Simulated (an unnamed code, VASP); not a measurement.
**Cu: VASP beside the unnamed code**

File INCAR:

```
  PREC = Accurate
  ENCUT = 520
  EDIFF = 1E-6
  ISMEAR = -1
  SIGMA = 0.1
  LREAL = False
  LASPH = True
  NELM = 80
  ALGO = Normal
  ISIF = 2
  LWAVE = False
  LCHARG = False
  NBANDS = 12
```

The input KPOINTS:

```
regular mesh
0
Gamma
  25 25 25
```

The input POSCAR:

```
Cu
1.0
    0.0000000000      1.8045241969      1.8045241969
    1.8045241969      0.0000000000      1.8045241969
    1.8045241969      1.8045241969      0.0000000000
Cu
1
Direct
    0.0000000000      0.0000000000      0.0000000000
```

Input for the unnamed code:

```yaml
crystal:
  lattice:
    - [0.0, 1.80452421, 1.80452421]
    - [1.80452421, 0.0, 1.80452421]
    - [1.80452421, 1.80452421, 0.0]
  atoms:
    - { symbol: Cu, position: [0.0, 0.0, 0.0] }
hamiltonian:
  xc: lda
  pseudopotentials:
    kind: paw
    paw:
      Cu: "pseudopotentials/Cu.paw"
basis:
  ecutwfc: 420
  fft_grid_basis: typed
kpoints:
  mp_grid: { grid: [25, 25, 25], shift: [0, 0, 0] }
magnetization:
  spin_polarized: false
scf:
  occupations: { method: fermi_dirac, width: 0.1 }
output:
  stress: true
```

Alike in both runs: task single point; functional LDA; k mesh 25 × 25 × 25; occupations fermi-dirac, width 0.1 eV; no spin polarisation.

|  | VASP | unnamed code |
| --- | --- | --- |
| version | VASP 6.6.1 | unnamed code |
| potentials or method | VASP PAW LDA potentials, release 64 (Cu), cutoff 520 eV | plane waves (420 eV) with PAW, scalar-relativistic |
| valence electrons in the cell | 11 | 19 |

The unnamed code gave:

* pressure (GPa): -11.9

Which values does VASP return?

Pressure (GPa): -11.1.

LDA's correlation is that of Perdew and Zunger in VASP and of Perdew and Wang (1992) in the unnamed code. VASP's potentials hold 11 valence electrons a cell and the unnamed code's 19, so a difference there can come from the potentials and not from the codes.
